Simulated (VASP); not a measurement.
Input of a VASP 6.6.1 run:

INCAR

```
PREC = Accurate
ENCUT = 750
EDIFF = 1E-6
ISMEAR = 0
SIGMA = 0.01
LREAL = F
LASPH = T
NELM = 120
ALGO = Normal
ISIF = 2
LWAVE = F
LCHARG = F
GGA = PE
NBANDS = 16
GGA_COMPAT = F
```

Contents of KPOINTS:

```
regular mesh
0
Gamma
  6 6 6
```

File POSCAR:

```
Li3HS
1.0
    3.8388094795      0.0000000000      0.0000000000
    0.0000000000      3.8388094795      0.0000000000
    0.0000000000      0.0000000000      3.8388094795
S H Li
1 1 3
Direct
    0.5000000000      0.5000000000      0.5000000000
    0.0000000000      0.0000000000      0.0000000000
    0.5000000000      0.0000000000      0.0000000000
    0.0000000000      0.5000000000      0.0000000000
    0.0000000000      0.0000000000      0.5000000000
```

Potentials or basis: VASP PAW PBE potentials, release 64 (S, H, Li_sv).

The run is started by

```bash
$ cat potpaw_PBE.64/S/POTCAR potpaw_PBE.64/H/POTCAR potpaw_PBE.64/Li_sv/POTCAR > POTCAR
$ mpirun -np 1 vasp_std > vasp.out
```

**Question.** Predict the band gap on the k mesh.

**Answer.** 4.00 eV (least direct gap 4.41 eV).

**Question.** Predict the pressure.

**Answer.** -1.4 GPa.

A k mesh can miss the band edges.

Timing: the PBE single point behind this (5 atoms in its input) took 44 s of wall time on one MPI rank of Intel Xeon 8481C. The host was shared, so the time is rough.
